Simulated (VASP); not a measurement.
# NaCl (Fm-3m) in VASP: notebook

Runs on NaCl. Level: LDA. Tasks: elastic constants.

All numbers are computed with VASP 6.6.1; they aren't measurements. Logs are shortened: lines on timing, memory, paths and dates and some standing lists are left out, and cuts for length are marked.

### 1 The cell of the first run

The structure is cubic, space group Fm-3m (No. 225). Conventional cell: a = 5.410 Å, b = 5.410 Å, c = 5.410 Å, α = 90.00°, β = 90.00°, γ = 90.00°. Within 3.6 Å of Na (site symmetry m-3m) lie 6 Cl at 2.71 Å. Within 3.6 Å of Cl (site symmetry m-3m) lie 6 Na at 2.71 Å.

### 2 Elastic constants, LDA

Contents of INCAR:

```
PREC = Accurate ; ENCUT = 600
EDIFF = 1E-8 ; ISMEAR = 0
SIGMA = 0.01 ; LREAL = F
LASPH = T ; NELM = 80
ALGO = Normal ; ISIF = 3
LWAVE = F ; LCHARG = T
IBRION = 6 ; NFREE = 2
POTIM = 0.015 ; NSW = 1
```

Contents of KPOINTS:

```
regular mesh
0
Gamma
  8 8 8
```

Contents of POSCAR:

```
NaCl
1.0
    0.0000000000      2.7051729283      2.7051729283
    2.7051729283      0.0000000000      2.7051729283
    2.7051729283      2.7051729283      0.0000000000
Na Cl
1 1
Direct
    0.0000000000      0.0000000000      0.0000000000
    0.5000000000      0.5000000000      0.5000000000
```

Potentials or basis: VASP PAW LDA potentials, release 64 (Na_pv, Cl).

Run with:

```
$ cat potpaw_LDA.64/Na_pv/POTCAR potpaw_LDA.64/Cl/POTCAR > POTCAR
$ mpirun -np 1 vasp_std > vasp.out
```

OUTCAR:

```text
PREC = Accurate
   ENCUT = 600
   EDIFF = 1E-8
   ISMEAR = 0
   LREAL = F
   LASPH = T
   NELM = 80
   ISIF = 3
   IBRION = 6
   NFREE = 2
   POTIM = 0.015
   NSW = 1

 ion  position               nearest neighbor table
   1  0.000  0.000  0.000-   2 2.71   2 2.71   2 2.71   2 2.71   2 2.71   2 2.71
   2  0.500  0.500  0.500-   1 2.71   1 2.71   1 2.71   1 2.71   1 2.71   1 2.71

  LATTYP: Found a face centered cubic cell.
 ALAT       =     5.4103458566

  Lattice vectors:

 A1 = (   0.0000000000,   2.7051729283,   2.7051729283)
 A2 = (   2.7051729283,   0.0000000000,   2.7051729283)
 A3 = (   2.7051729283,   2.7051729283,   0.0000000000)

Analysis of symmetry for initial positions (statically):
=====================================================================
 Subroutine PRICEL returns:
 Original cell was already a primitive cell.

 Routine SETGRP: Setting up the symmetry group for a
 face centered cubic supercell.

 Subroutine GETGRP returns: Found 48 space group operations
 (whereof 48 operations were pure point group operations)
 out of a pool of 48 trial point group operations.

The static configuration has the point symmetry O_h .

Analysis of symmetry for dynamics (positions and initial velocities):
=====================================================================
 Subroutine PRICEL returns:
 Original cell was already a primitive cell.

 Routine SETGRP: Setting up the symmetry group for a
 face centered cubic supercell.

 Subroutine GETGRP returns: Found 48 space group operations
 (whereof 48 operations were pure point group operations)
 out of a pool of 48 trial point group operations.

The dynamic configuration has the point symmetry O_h .

 Subroutine INISYM returns: Found 48 space group operations
 (whereof 48 operations are pure point group operations),
 and found     1 'primitive' translations
[... 667 lines left out ...]
      1     -20.7888      2.00000
      2     -20.7591      2.00000
      3     -20.7521      2.00000
      4     -12.5080      2.00000
      5      -2.2581      2.00000
      6      -1.1489      2.00000
      7      -0.6968      2.00000
      8       8.1306      0.00000
      9       9.5153      0.00000
     10      10.3528      0.00000
     11      11.7262      0.00000

 [... further k-points ...]

------------------------ aborting loop because EDIFF is reached ----------------------------------------

  FORCE on cell =-STRESS in cart. coord.  units (eV):
  Direction    XX          YY          ZZ          XY          YZ          ZX
  --------------------------------------------------------------------------------------
  -------------------------------------------------------------------------------------
  Total        0.2657944      0.2621949      0.2621949      0.0000000      0.0000000      0.0000000
  in kB       10.7557665     10.6101066     10.6101066      0.0000000      0.0000000      0.0000000
  external PRESSURE =      10.6586599 kB  Pullay stress =       0.0000000 kB
[... 17 lines left out ...]
  FREE ENERGIE OF THE ION-ELECTRON SYSTEM (eV)
  ---------------------------------------------------
  free  energy   TOTEN  =        -7.3850793397 eV

  energy  without entropy=       -7.3850793397  energy(sigma->0) =       -7.38507934

 INTERNAL STRAIN TENSORS FROM STRAINED CELLS
 ============================================

 INTERNAL STRAIN TENSOR FOR ION    1 for displacements in x,y,z  (eV/Angst):
          X           Y           Z          XY          YZ          ZX
  --------------------------------------------------------------------------------
  x    -0.00000     0.00000    -0.00000     0.00000     0.00000     0.00000
  y     0.00000     0.00000     0.00000     0.00000    -0.00000     0.00000
  z     0.00000    -0.00000     0.00000     0.00000     0.00000     0.00000

 INTERNAL STRAIN TENSORS FROM DISPLACED ATOMS
 ============================================

 INTERNAL STRAIN TENSOR FOR ION    1 for displacements in x,y,z  (eV/Angst):
          X           Y           Z          XY          YZ          ZX
  --------------------------------------------------------------------------------
  x     0.00000     0.00000     0.00000     0.00000     0.00000     0.00000
  y     0.00000     0.00000     0.00000     0.00000     0.00000     0.00000
  z     0.00000     0.00000     0.00000     0.00000     0.00000     0.00000

 INTERNAL STRAIN TENSOR FOR ION    2 for displacements in x,y,z  (eV/Angst):
          X           Y           Z          XY          YZ          ZX
  --------------------------------------------------------------------------------
  x     0.00000     0.00000     0.00000     0.00000     0.00000     0.00000
  y     0.00000     0.00000     0.00000     0.00000     0.00000     0.00000
  z     0.00000     0.00000     0.00000     0.00000     0.00000     0.00000

 Eigenvectors and eigenvalues of the dynamical matrix
 ----------------------------------------------------

   1 f  =    6.095477 THz    38.299014 2PiTHz  203.323241 cm-1    25.208858 meV
             X         Y         Z           dx          dy          dz
      0.000000  0.000000  0.000000     0.000000    0.000000   -0.779666
      2.705173  2.705173  2.705173     0.000000    0.000000    0.626196
[... 21 lines left out ...]
   6 f/i=    0.007825 THz     0.049165 2PiTHz    0.261007 cm-1     0.032361 meV
             X         Y         Z           dx          dy          dz
      0.000000  0.000000  0.000000     0.319762   -0.532203   -0.081444
      2.705173  2.705173  2.705173     0.398130   -0.662637   -0.101405

--------------------------------------------------------------------------------------------------------

 ELASTIC MODULI CONTR FROM IONIC RELAXATION (kBar)
 Direction    XX          YY          ZZ          XY          YZ          ZX
 --------------------------------------------------------------------------------
 XX           0.0000      0.0000      0.0000      0.0000      0.0000      0.0000
 YY           0.0000      0.0000      0.0000      0.0000      0.0000      0.0000
 ZZ           0.0000      0.0000      0.0000      0.0000      0.0000      0.0000
 XY           0.0000      0.0000      0.0000      0.0000      0.0000      0.0000
 YZ           0.0000      0.0000      0.0000      0.0000      0.0000      0.0000
 ZX           0.0000      0.0000      0.0000      0.0000      0.0000      0.0000
 --------------------------------------------------------------------------------

 TOTAL ELASTIC MODULI (kBar)
 Direction    XX          YY          ZZ          XY          YZ          ZX
 --------------------------------------------------------------------------------
 XX         813.4272    136.1822    136.1822      0.0000      0.0000     -0.0000
 YY         136.1822    813.4272    136.1822      0.0000      0.0000     -0.0000
 ZZ         136.1822    136.1822    813.4272     -0.0000      0.0000     -0.0000
 XY           0.0000      0.0000     -0.0000    129.8301      0.0000      0.0000
 YZ           0.0000      0.0000      0.0000      0.0000    129.8301     -0.0000
 ZX          -0.0000     -0.0000     -0.0000      0.0000     -0.0000    129.8301
 --------------------------------------------------------------------------------
```

stdout:

```text
POSCAR found type information on POSCAR NaCl
 POSCAR found :  2 types and       2 ions
 scaLAPACK will be used
 LDA part: xc-table for (Slater(with rela. corr.)+CA(PZ))
 , standard interpolation
 POSCAR, INCAR and KPOINTS ok, starting setup
 FFT: planning ... GRIDC
 FFT: planning ... GRID_SOFT
 FFT: planning ... GRID
 WAVECAR not read
 entering main loop
 Found     2 degrees of freedom:
 Adding 6 more for cell shape distortion
 Finite differences POTIM= 0.01500 DOF=   8
 bond charge predicted
 Finite differences progress:
 bond charge predicted
 Finite differences progress:
 bond charge predicted
 Finite differences progress:
 bond charge predicted
 Finite differences progress:
 bond charge predicted
 Finite differences progress:
 bond charge predicted
 Finite differences progress:
 bond charge predicted
 Finite differences progress:
 bond charge predicted
 Finite differences progress:
 bond charge predicted
 Finite differences progress:
 bond charge predicted
 Finite differences progress:
 bond charge predicted
 Finite differences progress:
 bond charge predicted
 Finite differences progress:
 bond charge predicted
 Finite differences progress:
 bond charge predicted
 Finite differences progress:
 bond charge predicted
 Finite differences progress:
 bond charge predicted
 Finite differences progress:
```

Run time: 3 min. Hardware: 1 thread of Intel Xeon 6975P-C (Granite Rapids), shared host; peak memory 0.25 GiB.

Results:

```
Elastic constants C11, C12, C44                         : 82, 15, 13 GPa
Voigt bulk modulus                                      : 37 GPa
Highest phonon frequency at Γ, LO-TO splitting left out : 203 cm⁻¹
```

Phonon frequencies in cm⁻¹ (negative: imaginary):
```csv
q point,frequencies
"(0.000, 0.000, 0.000)",0 0 0 203 203 203
```

Elastic tensor in Voigt notation (GPa, in the Cartesian axes of the cell as first typed):
```
82 15 15  0  0  0
15 82 15  0  0  0
15 15 82  0  0  0
 0  0  0 13  0  0
 0  0  0  0 13  0
 0  0  0  0  0 13
```

Clamped-ion elastic tensor (GPa):
```
82 15 15  0  0  0
15 82 15  0  0  0
15 15 82  0  0  0
 0  0  0 13  0  0
 0  0  0  0 13  0
 0  0  0  0  0 13
```

On the elastic constants: the cell is under a pressure of 1.1 GPa, the mean of the first three numbers on the first "in kB" line of OUTCAR. That line isn't among those quoted here. By convention, VASP's IBRION = 6 tables give the curvature of the energy in logarithmic strain, while the moduli and stability follow from the slopes of stress against strain. In a stressed cell the two differ by the pressure in the nine constants of the upper-left block (C11, C12, …, C33). So 1.1 GPa was added to those nine, and the others, such as C44, are unchanged. That makes C11 82 GPa in place of 81, and the Voigt bulk modulus 37 GPa in place of 36. The table in the OUTCAR excerpt is as VASP printed it.

Caveat: the cell is under stress, which shifts elastic constants.

### 3 Elastic constants, LDA

This run uses another cell than the first one, of 20.40 Å³/atom.

Contents of INCAR:

```
  PREC = Accurate
  ENCUT = 600
  EDIFF = 1E-8
  ISMEAR = 0
  SIGMA = 0.01
  LREAL = F
  LASPH = T
  NELM = 60
  ALGO = Normal
  ISIF = 3
  LWAVE = F
  LCHARG = F
  IBRION = 6
  NFREE = 2
  POTIM = 0.015
  NSW = 1
```

KPOINTS is that of step 2.

Contents of POSCAR:

```
NaCl
1.0
    0.0000000000      2.7321961662      2.7321961662
    2.7321961662      0.0000000000      2.7321961662
    2.7321961662      2.7321961662      0.0000000000
Na Cl
1 1
Direct
    0.0000000000      0.0000000000      0.0000000000
    0.5000000000      0.5000000000      0.5000000000
```

Potentials or basis: VASP PAW LDA potentials, release 64 (Na_pv, Cl).

Run with:

```
$ cat potpaw_LDA.64/Na_pv/POTCAR potpaw_LDA.64/Cl/POTCAR > POTCAR
$ mpirun -np 1 vasp_std > vasp.out
```

Wall time 2.9 min (1 thread of Intel Xeon 6975P-C (Granite Rapids), shared host); peak memory 0.24 GiB.

It converged, with:

```
Elastic constants C11, C12, C44                         : 71, 13, 13 GPa
Voigt bulk modulus                                      : 32 GPa
Highest phonon frequency at Γ, LO-TO splitting left out : 190 cm⁻¹
```

Phonon frequencies in cm⁻¹ (negative: imaginary):
| q point | frequencies |
| --- | --- |
| (0.000, 0.000, 0.000) | 0 0 0 190 190 190 |

Elastic tensor in Voigt notation (GPa, in the Cartesian axes of the cell as first typed):
```
71 13 13  0  0  0
13 71 13  0  0  0
13 13 71  0  0  0
 0  0  0 13  0  0
 0  0  0  0 13  0
 0  0  0  0  0 13
```

Clamped-ion elastic tensor (GPa):
```
71 13 13  0  0  0
13 71 13  0  0  0
13 13 71  0  0  0
 0  0  0 13  0  0
 0  0  0  0 13  0
 0  0  0  0  0 13
```
